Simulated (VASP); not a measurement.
## Pd: single point with PBE

Crystal: Pd.

```
Pd
1.0
    -1.57392    1.57392    1.57392
     1.57392   -1.57392    1.57392
     1.57392    1.57392   -1.57392
Pd
1
Direct
  0.00000 0.00000 0.00000
```

This isn't the form of Pd at room conditions, which is fcc.

- Program: VASP 6.6.1
- Task: single point
- Functional: PBE
- Potentials or basis: VASP PAW PBE potentials, release 64 (Pd)
- Cutoff: 500 eV
- k mesh: 18 × 18 × 18
- Occupations: gaussian, width 0.05 eV
- Spin: no spin polarisation

| Property | Result |
| --- | --- |
| Pressure | -1.9 GPa |
| Band gap on the k mesh | zero (bands 5 and 6 overlap by 1.51 eV) |

Levels at points of the mesh, in eV from the Fermi level:
```
           k point  band 1  band 2  band 3  band 4  band 5  band 6  band 7  band 8  band 9  band 10
(0.00, 0.00, 0.00)   -6.71   -2.72   -2.72   -2.72   -0.88   -0.88   19.26   19.26   19.26    27.25
(0.50, 0.00, 0.00)   -4.88   -3.82   -0.96   -0.67    0.54    1.51    7.50   15.01   17.33    23.60
(0.50, 0.50, 0.50)   -4.80   -4.80    0.19    0.19    0.19    9.04    9.04    9.04   16.86    17.05
```

It took 15 s on 1 thread of Intel Xeon 8481C, with other jobs on the host, peak memory 0.15 GiB.
